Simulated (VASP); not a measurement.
# Ta (P6_3/mmc) in VASP: single point with PBEsol

Aim: the single point of Ta with PBEsol.

All numbers are computed with VASP 6.6.1; they aren't measurements. Logs are shortened: lines on timing, memory, paths and dates and some standing lists are left out, and cuts for length are marked.

## (1) The cell of the first run

It takes space group P6_3/mmc (No. 194, hexagonal). The conventional cell has a = 2.900 Å, b = 2.900 Å, c = 5.166 Å, α = 90.00°, β = 90.00°, γ = 120.00°. Ta (site symmetry -6m2) has 12 Ta at 2.90 to 3.08 Å within 3.8 Å.

This isn't the form of Ta at room conditions, which is bcc.

## (2) Single point, PBEsol

Contents of INCAR:

```
SYSTEM = Ta
PREC = Accurate
ENCUT = 500
EDIFF = 1E-6
ISMEAR = 1
SIGMA = 0.05
LREAL = .FALSE.
LASPH = .TRUE.
NELM = 120
ALGO = Normal
ISIF = 2
LWAVE = .FALSE.
LCHARG = .FALSE.
GGA = PS
NBANDS = 18
GGA_COMPAT = .FALSE.
```

Contents of KPOINTS:

```
regular mesh
0
G
  10 10 5
  0 0 0
```

Contents of POSCAR:

```
Ta
1.0
    2.9003700000      0.0000000000      0.0000000000
   -1.4501900000      2.5118000000      0.0000000000
    0.0000000000      0.0000000000      5.1662700000
Ta
2
Direct
    0.6666666667      0.3333333333      0.7500000000
    0.3333333333      0.6666666667      0.2500000000
```

Potentials or basis: VASP PAW PBE potentials, release 64 (Ta_pv).

Started as:

```
> cat potpaw_PBE.64/Ta_pv/POTCAR > POTCAR
> mpirun -np 1 vasp_std > vasp.out
```

OUTCAR:

```text
SYSTEM = Ta
   PREC = Accurate
   ENCUT = 500
   EDIFF = 1E-6
   ISMEAR = 1
   LREAL = .FALSE.
   LASPH = .TRUE.
   NELM = 120
   ISIF = 2
   GGA = PS

 ion  position               nearest neighbor table
   1  0.667  0.333  0.750-   2 3.08   2 3.08   2 3.08   2 3.08   2 3.08   2 3.08
   2  0.333  0.667  0.250-   1 3.08   1 3.08   1 3.08   1 3.08   1 3.08   1 3.08

  LATTYP: Found a hexagonal cell.
 ALAT       =     2.9003700000
 C/A-ratio  =     1.7812451515

  Lattice vectors:

 A1 = (   2.9003700000,   0.0000000000,   0.0000000000)
 A2 = (  -1.4501900000,   2.5118000000,   0.0000000000)
 A3 = (   0.0000000000,   0.0000000000,   5.1662700000)

Analysis of symmetry for initial positions (statically):
=====================================================================
 Subroutine PRICEL returns:
 Original cell was already a primitive cell.

 Routine SETGRP: Setting up the symmetry group for a
 hexagonal supercell.

 Subroutine GETGRP returns: Found 24 space group operations
 (whereof 12 operations were pure point group operations)
 out of a pool of 24 trial point group operations.

The static configuration has the point symmetry D_3d.
 The point group associated with its full space group is D_6h.

Analysis of symmetry for dynamics (positions and initial velocities):
=====================================================================
 Subroutine PRICEL returns:
 Original cell was already a primitive cell.

 Routine SETGRP: Setting up the symmetry group for a
 hexagonal supercell.

 Subroutine GETGRP returns: Found 24 space group operations
 (whereof 12 operations were pure point group operations)
 out of a pool of 24 trial point group operations.

The dynamic configuration has the point symmetry D_3d.
 The point group associated with its full space group is D_6h.

 Subroutine INISYM returns: Found 24 space group operations
 (whereof 12 operations are pure point group operations),
 and found     1 'primitive' translations

----------------------------------------------------------------------------------------

                                     Primitive cell

  volume of cell :      37.6370

  direct lattice vectors                    reciprocal lattice vectors
     2.900370000  0.000000000  0.000000000     0.344783597  0.199061121  0.000000000
    -1.450190000  2.511800000  0.000000000     0.000000000  0.398120869  0.000000000
     0.000000000  0.000000000  5.166270000     0.000000000  0.000000000  0.193563248

  length of vectors
     2.900370000  2.900377609  5.166270000     0.398121914  0.398120869  0.193563248

  position of ions in fractional coordinates (direct lattice)
     0.666666667  0.333333333  0.750000000
     0.333333333  0.666666667  0.250000000

  ion indices of the primitive-cell ions
   primitive index   ion index
                 1           1
                 2           2

----------------------------------------------------------------------------------------

 KPOINTS: regular mesh

Automatic generation of k-mesh.
 Grid dimensions read from file:
 generate k-points for:   10   10    5

 Generating k-lattice:

  Cartesian coordinates                     Fractional coordinates (reciprocal lattice)
     0.034478360  0.019906112  0.000000000     0.100000000 -0.000000000  0.000000000
     0.000000000  0.039812087  0.000000000     0.000000000  0.100000000  0.000000000
     0.000000000  0.000000000  0.038712650     0.000000000  0.000000000  0.200000000

  Length of vectors
     0.039812191  0.039812087  0.038712650

  Shift w.r.t. Gamma in fractional coordinates (k-lattice)
     0.000000000  0.000000000  0.000000000

 Subroutine IBZKPT returns following result:
 ===========================================

 Found     42 irreducible k-points:

 Following reciprocal coordinates:
            Coordinates               Weight
  0.000000  0.000000  0.000000      1.000000
  0.100000 -0.000000  0.000000      6.000000
  0.200000 -0.000000  0.000000      6.000000
  0.300000 -0.000000  0.000000      6.000000
  0.400000 -0.000000  0.000000      6.000000
  0.500000 -0.000000  0.000000      3.000000
[... 16 lines left out ...]
  0.300000  0.100000  0.200000     24.000000
  0.400000  0.100000  0.200000     24.000000
 [... further k-points ...]
   k-points           NKPTS =     42   k-points in BZ     NKDIM =     42   number of bands    NBANDS=     18
   number of dos      NEDOS =    301   number of ions     NIONS =      2
   total plane-waves  NPLWV =  23040
   dimension x,y,z NGX =    24 NGY =   24 NGZ =   40
   dimension x,y,z NGXF=    48 NGYF=   48 NGZF=   80
   ions per type =               2
   NGX,Y,Z   is equivalent  to a cutoff of  13.76, 13.76, 12.87 a.u.
   NGXF,Y,Z  is equivalent  to a cutoff of  27.51, 27.51, 25.74 a.u.
 SYSTEM =  Ta
   PREC   = accura    normal or accurate (medium, high low for compatibility)
   ISTART =      0    job   : 0-new  1-cont  2-samecut
   ICHARG =      2    charge: 1-file 2-atom 10-const
   ISPIN  =      1    spin polarized calculation?
   LNONCOLLINEAR =      F non collinear calculations
   LSORBIT =      F    spin-orbit coupling
   LASPH  =      T    aspherical Exc in radial PAW
   ENCUT  =  500.0 eV  36.75 Ry    6.06 a.u.   5.29  5.29  9.42*2*pi/ulx,y,z
   NELM   =    120;   NELMIN=  2; NELMDL= -5     # of ELM steps
   EDIFF  = 0.1E-05   stopping-criterion for ELM
   LREAL  =      F    real-space projection
   EDIFFG = 0.1E-04   stopping-criterion for IOM
   NSW    =      0    number of steps for IOM
   IBRION =     -1    ionic relax: 0-MD 1-quasi-New 2-CG
   NFREE  =      0    steps in history (QN), initial steepest desc. (CG)
   ISIF   =      2    stress and relaxation
   ISYM   =      2    0-nonsym 1-usesym 2-fastsym
   POTIM  = 0.5000    time-step for ionic-motion
   TEBEG  =    0.0;   TEEND  =   0.0 temperature during run
   PSTRESS=    0.0 pullay stress
   NELECT =      22.0000    total number of electrons
   NUPDOWN=      -1.0000    fix difference up-down
   EMIN   =  10.00;   EMAX   =-10.00  energy-range for DOS
   EFERMI =   0.00;   METHOD = LEGACY
   ISMEAR =     1;   SIGMA  =   0.05  broadening in eV -4-tet -1-fermi 0-gaus
   EFERMI_NEDOS =   21; number of points for ismear=-14 and -15
   IALGO  =     38    algorithm
   IMIX   =      4    mixing-type and parameters
     AMIX     =   0.40;   BMIX     =  1.00
     AMIX_MAG =   1.60;   BMIX_MAG =  1.00
  volume/ion in A,a.u.               =      18.82       126.99
  Fermi-wavevector in a.u.,A,eV,Ry     =   1.368812  2.586680 25.492513  1.873647
  Thomas-Fermi vector in A             =   2.494743
   LORBIT       =      0    0 simple, 1 ext, 2 COOP (PROOUT), +10 PAW based schemes
   GGA     = PS    functional components
   LHFCALC =     F    Hartree Fock is set to
   AEXX    =    0.0000 exact exchange contribution
   IVDW    =     0    specifies the selected vdW correction
   LEPSILON=     F    determine dielectric tensor
   LRPA    =     F    only Hartree local field effects (RPA)
 non-spin polarized calculation
 Methfessel and Paxton  Order N= 1 SIGMA  =   0.05
  energy-cutoff  :      500.00
  volume of cell :       37.64
 maximum number of plane-waves:       972
 NGX is ok and might be reduce to    24

 number of electron      22.0000002 magnetization

 Free energy of the ion-electron system (eV)
  ---------------------------------------------------
  ext. energy  EPLUGINS =         0.00000000
  ---------------------------------------------------
  free energy    TOTEN  =       -24.47578957 eV

  energy without entropy =      -24.47564209  energy(sigma->0) =      -24.47574041

 E-fermi :   5.3479     XC(G=0): -12.4934

 val. band max:        5.3440110324   @ k =   0.3000   0.1000   0.0000
 cond. band min:       5.3901377883   @ k =   0.3000   0.1000   0.0000
 fundamental gap:      0.0461267558
 Fermi energy:         5.3478716865

 k-point     1 :       0.0000    0.0000    0.0000
  band No.  band energies     occupation
      1     -29.1152      2.00000
      2     -28.3016      2.00000
      3     -28.1999      2.00000
      4     -28.1999      2.00000
      5     -28.1179      2.00000
      6     -28.1179      2.00000
[... 10 lines left out ...]
     17      10.5077      0.00000
     18      10.5077      0.00000

 k-point     2 :       0.1000   -0.0000    0.0000
  band No.  band energies     occupation
      1     -29.0836      2.00000
      2     -28.3053      2.00000
      3     -28.3018      2.00000
      4     -28.2275      2.00000
      5     -28.2218      2.00000
      6     -28.1367      2.00000
[... 10 lines left out ...]
     17      10.6508      0.00000
     18      11.2637      0.00000

 k-point     3 :       0.2000   -0.0000    0.0000
  band No.  band energies     occupation
      1     -28.9962      2.00000
      2     -28.5649      2.00000
      3     -28.4836      2.00000
      4     -28.3193      2.00000
      5     -28.2974      2.00000
      6     -28.1873      2.00000
[... 10 lines left out ...]
     17      10.8481      0.00000
     18      12.7366      0.00000

 k-point     4 :       0.3000   -0.0000    0.0000
  band No.  band energies     occupation
      1     -28.8820      2.00000
      2     -28.8739      2.00000
      3     -28.7893      2.00000
      4     -28.3806      2.00000
      5     -28.3501      2.00000
      6     -28.2511      2.00000
[... 375 lines left out ...]
      4     -28.3885      2.00000
      5     -28.3373      2.00000
      6     -28.2731      2.00000
[... 10 lines left out ...]
     17      10.4023      0.00000
     18      12.2308      0.00000

 k-point    23 :       0.3000    0.1000    0.2000
  band No.  band energies     occupation
      1     -29.0330      2.00000
      2     -28.9549      2.00000
      3     -28.7151      2.00000
      4     -28.4593      2.00000
      5     -28.3962      2.00000
      6     -28.3425      2.00000
[... 10 lines left out ...]
     17      11.2649      0.00000
     18      12.6323      0.00000

 k-point    24 :       0.4000    0.1000    0.2000
  band No.  band energies     occupation
      1     -29.1845      2.00000
      2     -29.0948      2.00000
      3     -28.6486      2.00000
      4     -28.5058      2.00000
      5     -28.4453      2.00000
      6     -28.3822      2.00000
[... 10 lines left out ...]
     17      12.4790      0.00000
     18      13.4376      0.00000

 [... further k-points ...]

------------------------ aborting loop because EDIFF is reached ----------------------------------------

  FORCE on cell =-STRESS in cart. coord.  units (eV):
  Direction    XX          YY          ZZ          XY          YZ          ZX
  --------------------------------------------------------------------------------------
  -------------------------------------------------------------------------------------
  Total       -1.7374901     -1.7374983     -1.4647011      0.0000035      0.0000000      0.0000000
  in kB      -73.9634854    -73.9638328    -62.3510858      0.0001472      0.0000000      0.0000000
  external PRESSURE =     -70.0928013 kB  Pullay stress =       0.0000000 kB

 VOLUME and BASIS-vectors are now :
 -----------------------------------------------------------------------------
  energy-cutoff  :      500.00
  volume of cell :       37.64
      direct lattice vectors                 reciprocal lattice vectors
     2.900370000  0.000000000  0.000000000     0.344783597  0.199061121  0.000000000
    -1.450190000  2.511800000  0.000000000     0.000000000  0.398120869  0.000000000
     0.000000000  0.000000000  5.166270000     0.000000000  0.000000000  0.193563248

 POSITION                                       TOTAL-FORCE (eV/Angst)
 -----------------------------------------------------------------------------------
      1.45018      0.83727      3.87470         0.000000      0.000000      0.000000
     -0.00000      1.67453      1.29157        -0.000000     -0.000000      0.000000
 -----------------------------------------------------------------------------------
    total drift:                               -0.000000      0.000000     -0.000000

  FREE ENERGIE OF THE ION-ELECTRON SYSTEM (eV)
  ---------------------------------------------------
  free  energy   TOTEN  =       -24.4757895728 eV

  energy  without entropy=      -24.4756420868  energy(sigma->0) =      -24.47574041
```

Run time: 30 s. Hardware: 1 thread of Intel Xeon (Emerald Rapids), shared host; peak memory 0.17 GiB.

Results:

| Property | Result |
| --- | --- |
| Free energy | -24.4758 eV |
| Pressure | -7.0 GPa |
| Band gap on the k mesh | zero (bands 11 and 12 overlap by 1.54 eV) |

Caveat: the cell stands under tension; the PAW data sets were made with another functional, which shifts forces and pressure a little; spin-orbit coupling is left out, which moves the levels of the heavy elements.

The gap in the log of VASP goes by the Fermi energy; the results here count the filled bands.